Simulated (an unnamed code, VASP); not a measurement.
# LiF in VASP and in the unnamed code

File INCAR:

```
ALGO = Normal
EDIFF = 1E-6
EDIFFG = -0.04
ENCUT = 600
GGA = PE
IBRION = 2
ISIF = 3
ISMEAR = 0
LASPH = T
LCHARG = F
LREAL = F
LWAVE = F
NELM = 80
NSW = 90
PREC = Accurate
SIGMA = 0.1
```

KPOINTS

```
k-points
0
Gamma
  6 6 4
```

File POSCAR:

```
LiF
1.0
    3.9656973823      0.0000000000      0.0000000000
   -1.9828486912      3.4343946768      0.0000000000
    0.0000000000      0.0000000000      4.8153156965
Li F
3 3
Direct
    0.0000000000      0.3805134976      0.0003923358
    0.6194865024      0.6194865024      0.0003923358
    0.3805134976      0.0000000000      0.0003923358
    0.3333333333      0.3333333333      0.5000000000
    0.0000000000      0.6666666667      0.5000000000
    0.6666666667      0.0000000000      0.5000000000
```

Input for the unnamed code:

```yaml
crystal:
  lattice:
    - [3.9656973823, 0.0, 0.0]
    - [-1.9828486912, 3.4343946768, 0.0]
    - [0.0, 0.0, 4.8153156965]
  atoms:
    - { symbol: Li, position: [0.0, 0.3805134976, 0.0003923358] }
    - { symbol: Li, position: [0.6194865024, 0.6194865024, 0.0003923358] }
    - { symbol: Li, position: [0.3805134976, 0.0, 0.0003923358] }
    - { symbol: F, position: [0.3333333333, 0.3333333333, 0.5] }
    - { symbol: F, position: [0.0, 0.6666666667, 0.5] }
    - { symbol: F, position: [0.6666666667, 0.0, 0.5] }
basis:
  ecutwfc: 420
kpoints:
  mp_grid: { grid: [6, 6, 4] }
hamiltonian:
  xc: pbe
scf:
  occupations: { method: gaussian, width: 0.1 }
  lower_state_search: "off"
output:
  forces: true
  stress: true
  eigenvalues: true
relax:
  adjacent_minimum: "off"
  f_tol: 0.04
  max_steps: 70
  cell: { stress_tol: 0.4 }
```

Alike in both runs: task relaxation of cell and atoms; functional PBE; k mesh 6 × 6 × 4; occupations gaussian, width 0.1 eV; no spin polarisation.

|  | VASP | unnamed code |
| --- | --- | --- |
| version | VASP 6.6.1 | unnamed code |
| potentials or method | VASP PAW PBE potentials, release 64 (Li_sv, F), cutoff 600 eV | scalar-relativistic, plane waves, PAW |
| valence electrons in the cell | 30 | 30 |

|  | VASP | unnamed code | unnamed code less VASP |
| --- | --- | --- | --- |
| gap on the k mesh at the Fermi level, each at its own relaxed structure (eV) | 8.17 | 7.75 | -0.421 |
| relaxed volume (Å³/atom) | 8.40 | 8.76 | +0.355 |
| relaxed cell length with the largest relative difference (Å) | 4.764 | 4.858 | +0.0931 |

Noted on VASP's run: the cutoff is short for stress, so the pressure is rough; the volume moved by over 15 %.

How long it took:

- unnamed code: 86 s of wall time on 1 thread of an Intel Xeon Platinum 8259CL (Skylake/Cascade Lake), started by `dft run input.yaml --threads 1 --pin off --max-ram 2560MiB --backend cpu --events-out ev --progress --plain --runs-dir out`.

Each time is that of a single run on a shared host, so it is rough. The unnamed code's time covers its whole relaxation, of 20 steps. The unnamed code was a development build.
